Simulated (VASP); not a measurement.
# ZnS7 (P-31m) in VASP: single point with PBE

Aim: the single point of ZnS7 with PBE.

Everything below comes from runs of VASP 6.6.1. Logs are shortened: lines on timing, memory, paths and dates and some standing lists are left out, and cuts for length are marked.

## 1. The cell of the first run

The structure is trigonal, space group P-31m (No. 162). Conventional cell: a = 6.269 Å, b = 6.269 Å, c = 4.869 Å, α = 90.00°, β = 90.00°, γ = 120.00°. Within 3.2 Å of Zn (site symmetry -3m) lie 8 S at 2.43 to 3.15 Å. Within 3.2 Å of S (site symmetry -3m) lie 2 Zn at 2.43 Å. Within 2.5 Å of S (site symmetry m) lie 1 S at 1.91 Å.

The cell was generated, and may not be a known phase.

## 2. Single point, PBE

INCAR

```
ALGO = Normal ; EDIFF = 1E-6
ENCUT = 500 ; GGA = PE
GGA_COMPAT = False ; ISIF = 2
ISMEAR = 0 ; LASPH = True
LCHARG = False ; LREAL = False
LWAVE = False ; NBANDS = 37
NELM = 120 ; PREC = Accurate
SIGMA = 0.2
```

KPOINTS

```
k-points
0
Gamma
  3 3 3
```

POSCAR

```
ZnS7
1.0
    6.2688366109      0.0000000000      0.0000000000
   -3.1344183055      5.4289717572      0.0000000000
    0.0000000000      0.0000000000      4.8689701974
Zn S
1 7
Direct
    0.0000000000      0.0000000000      0.5000000000
    0.0000000000      0.0000000000      0.0000000000
    0.4784474743      0.0000000000      0.6946257612
    0.0000000000      0.4784474743      0.6946257612
    0.5215525257      0.5215525257      0.6946257612
    0.0000000000      0.5215525257      0.3053742388
    0.5215525257      0.0000000000      0.3053742388
    0.4784474743      0.4784474743      0.3053742388
```

Potentials or basis: VASP PAW PBE potentials, release 64 (Zn, S).

Command:

```console
$ cat potpaw_PBE.64/Zn/POTCAR potpaw_PBE.64/S/POTCAR > POTCAR
$ mpirun -np 1 vasp_std > vasp.out
```

OUTCAR:

```text
EDIFF = 1E-6
   ENCUT = 500
   GGA = PE
   ISIF = 2
   ISMEAR = 0
   LASPH = True
   LREAL = False
   NELM = 120
   PREC = Accurate

 ion  position               nearest neighbor table
   1  0.000  0.000  0.500-   2 2.43   2 2.43
   2  0.000  0.000  0.000-   1 2.43   1 2.43
   3  0.478  0.000  0.695-   7 1.91
   4  0.000  0.478  0.695-   6 1.91
   5  0.522  0.522  0.695-   8 1.91
   6  0.000  0.522  0.305-   4 1.91
   7  0.522  0.000  0.305-   3 1.91
   8  0.478  0.478  0.305-   5 1.91

  LATTYP: Found a hexagonal cell.
 ALAT       =     6.2688366109
 C/A-ratio  =     0.7766943852

  Lattice vectors:

 A1 = (   6.2688366109,   0.0000000000,   0.0000000000)
 A2 = (  -3.1344183055,   5.4289717572,   0.0000000000)
 A3 = (   0.0000000000,   0.0000000000,   4.8689701974)

Analysis of symmetry for initial positions (statically):
=====================================================================
 Subroutine PRICEL returns:
 Original cell was already a primitive cell.

 Routine SETGRP: Setting up the symmetry group for a
 hexagonal supercell.

 Subroutine GETGRP returns: Found 12 space group operations
 (whereof 12 operations were pure point group operations)
 out of a pool of 24 trial point group operations.

The static configuration has the point symmetry D_3d.

Analysis of symmetry for dynamics (positions and initial velocities):
=====================================================================
 Subroutine PRICEL returns:
 Original cell was already a primitive cell.

 Routine SETGRP: Setting up the symmetry group for a
 hexagonal supercell.

 Subroutine GETGRP returns: Found 12 space group operations
 (whereof 12 operations were pure point group operations)
 out of a pool of 24 trial point group operations.

The dynamic configuration has the point symmetry D_3d.

 Subroutine INISYM returns: Found 12 space group operations
 (whereof 12 operations are pure point group operations),
 and found     1 'primitive' translations

----------------------------------------------------------------------------------------

                                     Primitive cell

  volume of cell :     165.7073

  direct lattice vectors                    reciprocal lattice vectors
     6.268836611  0.000000000  0.000000000     0.159519232  0.092098471  0.000000000
    -3.134418306  5.428971757  0.000000000     0.000000000  0.184196943  0.000000000
     0.000000000  0.000000000  4.868970197     0.000000000  0.000000000  0.205382239

  length of vectors
     6.268836611  6.268836611  4.868970197     0.184196943  0.184196943  0.205382239

  position of ions in fractional coordinates (direct lattice)
     0.000000000  0.000000000  0.500000000
     0.000000000  0.000000000  0.000000000
     0.478447474  0.000000000  0.694625761
     0.000000000  0.478447474  0.694625761
     0.521552526  0.521552526  0.694625761
     0.000000000  0.521552526  0.305374239
     0.521552526  0.000000000  0.305374239
     0.478447474  0.478447474  0.305374239

  ion indices of the primitive-cell ions
   primitive index   ion index
                 1           1
                 2           2
                 3           3
                 4           4
                 5           5
                 6           6
                 7           7
                 8           8

----------------------------------------------------------------------------------------

 KPOINTS: k-points

Automatic generation of k-mesh.
 Grid dimensions read from file:
 generate k-points for:    3    3    3

 Generating k-lattice:

  Cartesian coordinates                     Fractional coordinates (reciprocal lattice)
     0.053173077  0.030699490  0.000000000     0.333333333  0.000000000  0.000000000
     0.000000000  0.061398981  0.000000000     0.000000000  0.333333333  0.000000000
     0.000000000  0.000000000  0.068460746     0.000000000  0.000000000  0.333333333

  Length of vectors
     0.061398981  0.061398981  0.068460746

  Shift w.r.t. Gamma in fractional coordinates (k-lattice)
     0.000000000  0.000000000  0.000000000

 Subroutine IBZKPT returns following result:
 ===========================================

 Found      7 irreducible k-points:

 Following reciprocal coordinates:
            Coordinates               Weight
  0.000000  0.000000  0.000000      1.000000
  0.333333  0.000000  0.000000      6.000000
  0.333333  0.333333  0.000000      2.000000
  0.000000  0.000000  0.333333      2.000000
  0.333333  0.000000  0.333333     12.000000
  0.333333  0.333333  0.333333      2.000000
 -0.333333 -0.333333  0.333333      2.000000
   k-points           NKPTS =      7   k-points in BZ     NKDIM =      7   number of bands    NBANDS=     37
   number of dos      NEDOS =    301   number of ions     NIONS =      8
   total plane-waves  NPLWV =  82944
   dimension x,y,z NGX =    48 NGY =   48 NGZ =   36
   dimension x,y,z NGXF=    96 NGYF=   96 NGZF=   72
   ions per type =               1   7
   NGX,Y,Z   is equivalent  to a cutoff of  12.73, 12.73, 12.29 a.u.
   NGXF,Y,Z  is equivalent  to a cutoff of  25.46, 25.46, 24.58 a.u.
 SYSTEM =  unknown system
   PREC   = accura    normal or accurate (medium, high low for compatibility)
   ISTART =      0    job   : 0-new  1-cont  2-samecut
   ICHARG =      2    charge: 1-file 2-atom 10-const
   ISPIN  =      1    spin polarized calculation?
   LNONCOLLINEAR =      F non collinear calculations
   LSORBIT =      F    spin-orbit coupling
   LASPH  =      T    aspherical Exc in radial PAW
   ENCUT  =  500.0 eV  36.75 Ry    6.06 a.u.  11.43 11.43  8.88*2*pi/ulx,y,z
   NELM   =    120;   NELMIN=  2; NELMDL= -5     # of ELM steps
   EDIFF  = 0.1E-05   stopping-criterion for ELM
   LREAL  =      F    real-space projection
   EDIFFG = 0.1E-04   stopping-criterion for IOM
   NSW    =      0    number of steps for IOM
   IBRION =     -1    ionic relax: 0-MD 1-quasi-New 2-CG
   NFREE  =      0    steps in history (QN), initial steepest desc. (CG)
   ISIF   =      2    stress and relaxation
   ISYM   =      2    0-nonsym 1-usesym 2-fastsym
   POTIM  = 0.5000    time-step for ionic-motion
   TEBEG  =    0.0;   TEEND  =   0.0 temperature during run
   PSTRESS=    0.0 pullay stress
   NELECT =      54.0000    total number of electrons
   NUPDOWN=      -1.0000    fix difference up-down
   EMIN   =  10.00;   EMAX   =-10.00  energy-range for DOS
   EFERMI =   0.00;   METHOD = LEGACY
   ISMEAR =     0;   SIGMA  =   0.20  broadening in eV -4-tet -1-fermi 0-gaus
   EFERMI_NEDOS =   21; number of points for ismear=-14 and -15
   IALGO  =     38    algorithm
   IMIX   =      4    mixing-type and parameters
     AMIX     =   0.40;   BMIX     =  1.00
     AMIX_MAG =   1.60;   BMIX_MAG =  1.00
  volume/ion in A,a.u.               =      20.71       139.78
  Fermi-wavevector in a.u.,A,eV,Ry     =   1.126572  2.128912 17.268024  1.269164
  Thomas-Fermi vector in A             =   2.263254
   LORBIT       =      0    0 simple, 1 ext, 2 COOP (PROOUT), +10 PAW based schemes
   GGA     = PE    functional components
   LHFCALC =     F    Hartree Fock is set to
   AEXX    =    0.0000 exact exchange contribution
   IVDW    =     0    specifies the selected vdW correction
   LEPSILON=     F    determine dielectric tensor
   LRPA    =     F    only Hartree local field effects (RPA)
 non-spin polarized calculation
 Gauss-broadening in eV      SIGMA  =   0.20
  energy-cutoff  :      500.00
  volume of cell :      165.71
 maximum number of plane-waves:      4229
 NGX is ok and might be reduce to    48

 number of electron      53.9999973 magnetization

 Free energy of the ion-electron system (eV)
  ---------------------------------------------------
  ext. energy  EPLUGINS =         0.00000000
  ---------------------------------------------------
  free energy    TOTEN  =       -27.42747804 eV

  energy without entropy =      -27.36817417  energy(sigma->0) =      -27.39782611

 E-fermi :   3.8765     XC(G=0):  -9.6074

 val. band max:        3.8173671676   @ k =   0.3333   0.0000   0.0000
 cond. band min:       4.0858921154   @ k =   0.3333   0.3333   0.3333
 fundamental gap:      0.2685249478
 Fermi energy:         3.8765103823

 k-point     1 :       0.0000    0.0000    0.0000
  band No.  band energies     occupation
      1     -12.6713      2.00000
      2     -11.5889      2.00000
      3     -11.5889      2.00000
      4      -8.0449      2.00000
      5      -6.8014      2.00000
      6      -5.6087      2.00000
[... 29 lines left out ...]
     36       9.9970      0.00000
     37      10.1681      0.00000

 k-point     2 :       0.3333    0.0000    0.0000
  band No.  band energies     occupation
      1     -12.4641      2.00000
      2     -11.8573      2.00000
      3     -11.5980      2.00000
      4      -8.0959      2.00000
      5      -6.5821      2.00000
      6      -5.9088      2.00000
[... 29 lines left out ...]
     36       9.9996      0.00000
     37      10.4564      0.00000

 k-point     3 :       0.3333    0.3333    0.0000
  band No.  band energies     occupation
      1     -12.1676      2.00000
      2     -12.1676      2.00000
      3     -11.6202      2.00000
      4      -8.1173      2.00000
      5      -6.2606      2.00000
      6      -6.2606      2.00000
[... 29 lines left out ...]
     36       9.7120      0.00000
     37      10.6788      0.00000

 k-point     4 :       0.0000    0.0000    0.3333
  band No.  band energies     occupation
      1     -12.5105      2.00000
      2     -11.4638      2.00000
      3     -11.4638      2.00000
      4      -8.3119      2.00000
      5      -7.1881      2.00000
      6      -6.4201      2.00000
[... 29 lines left out ...]
     36      10.0902      0.00000
     37      10.0902      0.00000

 k-point     5 :       0.3333    0.0000    0.3333
  band No.  band energies     occupation
      1     -12.3122      2.00000
      2     -11.7226      2.00000
      3     -11.4720      2.00000
      4      -8.1114      2.00000
      5      -7.2908      2.00000
      6      -6.7073      2.00000
[... 29 lines left out ...]
     36       9.3175      0.00000
     37      10.7974      0.00000

 k-point     6 :       0.3333    0.3333    0.3333
  band No.  band energies     occupation
      1     -12.0260      2.00000
      2     -12.0260      2.00000
      3     -11.4913      2.00000
      4      -7.9427      2.00000
      5      -7.1616      2.00000
      6      -7.1616      2.00000
[... 29 lines left out ...]
     36       8.0836      0.00000
     37      12.0915      0.00000

 k-point     7 :      -0.3333   -0.3333    0.3333
  band No.  band energies     occupation
      1     -12.0272      2.00000
      2     -12.0272      2.00000
      3     -11.4849      2.00000
      4      -8.0102      2.00000
      5      -7.1504      2.00000
      6      -7.1504      2.00000
[... 29 lines left out ...]
     36       7.9558      0.00000
     37      12.1058      0.00000

------------------------ aborting loop because EDIFF is reached ----------------------------------------

  FORCE on cell =-STRESS in cart. coord.  units (eV):
  Direction    XX          YY          ZZ          XY          YZ          ZX
  --------------------------------------------------------------------------------------
  -------------------------------------------------------------------------------------
  Total        0.1496763      0.1496763     -1.4752940     -0.0000000      0.0000000      0.0000000
  in kB        1.4471785      1.4471785    -14.2642033     -0.0000000      0.0000000      0.0000000
  external PRESSURE =      -3.7899488 kB  Pullay stress =       0.0000000 kB

 VOLUME and BASIS-vectors are now :
 -----------------------------------------------------------------------------
  energy-cutoff  :      500.00
  volume of cell :      165.71
      direct lattice vectors                 reciprocal lattice vectors
     6.268836611  0.000000000  0.000000000     0.159519232  0.092098471  0.000000000
    -3.134418306  5.428971757  0.000000000     0.000000000  0.184196943  0.000000000
     0.000000000  0.000000000  4.868970197     0.000000000  0.000000000  0.205382239

 POSITION                                       TOTAL-FORCE (eV/Angst)
 -----------------------------------------------------------------------------------
      0.00000      0.00000      2.43449         0.000000      0.000000     -0.000000
      0.00000      0.00000      0.00000         0.000000      0.000000     -0.000000
      2.99931      0.00000      3.38211         0.062668     -0.000000     -0.234184
     -1.49965      2.59748      3.38211        -0.031334      0.054272     -0.234184
      1.63476      2.83149      3.38211        -0.031334     -0.054272     -0.234184
     -1.63476      2.83149      1.48686         0.031334     -0.054272      0.234184
      3.26953      0.00000      1.48686        -0.062668      0.000000      0.234184
      1.49965      2.59748      1.48686         0.031334      0.054272      0.234184
 -----------------------------------------------------------------------------------
    total drift:                                0.000000     -0.000000      0.000000

  FREE ENERGIE OF THE ION-ELECTRON SYSTEM (eV)
  ---------------------------------------------------
  free  energy   TOTEN  =       -27.4274780383 eV

  energy  without entropy=      -27.3681741735  energy(sigma->0) =      -27.39782611
```

Run time: 66 s. Hardware: 1 thread of Intel Xeon 8481C, shared host; peak memory 0.27 GiB.

Results:

```yaml
Free_energy: -27.4275 eV
Pressure: -0.4 GPa
Largest_force: 0.242 eV/Å
Band_gap_on_the_k_mesh: zero (bands 27 and 28 overlap by 1.03 eV)
```

Forces in eV/Å, atoms in the order of the input:
```
Zn   0.000  0.000  0.000
S    0.000  0.000  0.000
S    0.063  0.000 -0.234
S   -0.031  0.054 -0.234
S   -0.031 -0.054 -0.234
S    0.031 -0.054  0.234
S   -0.063  0.000  0.234
S    0.031  0.054  0.234
```

Stress tensor (GPa, compression positive):
```
 0.14  0.00  0.00
 0.00  0.14  0.00
 0.00  0.00 -1.43
```

Levels at points of the mesh, in eV from the Fermi level:
```csv
k point,band 24,band 25,band 26,band 27,band 28,band 29,band 30,band 31
"(0.00, 0.00, 0.00)",-1.28,-1.16,-1.16,-0.79,-0.79,1.59,1.89,1.89
```

Caveat: the k points lie up to 0.43 Å⁻¹ apart, too coarse for converged energies and pressures of a metal.

The gap in the log of VASP goes by the Fermi energy; the results here count the filled bands.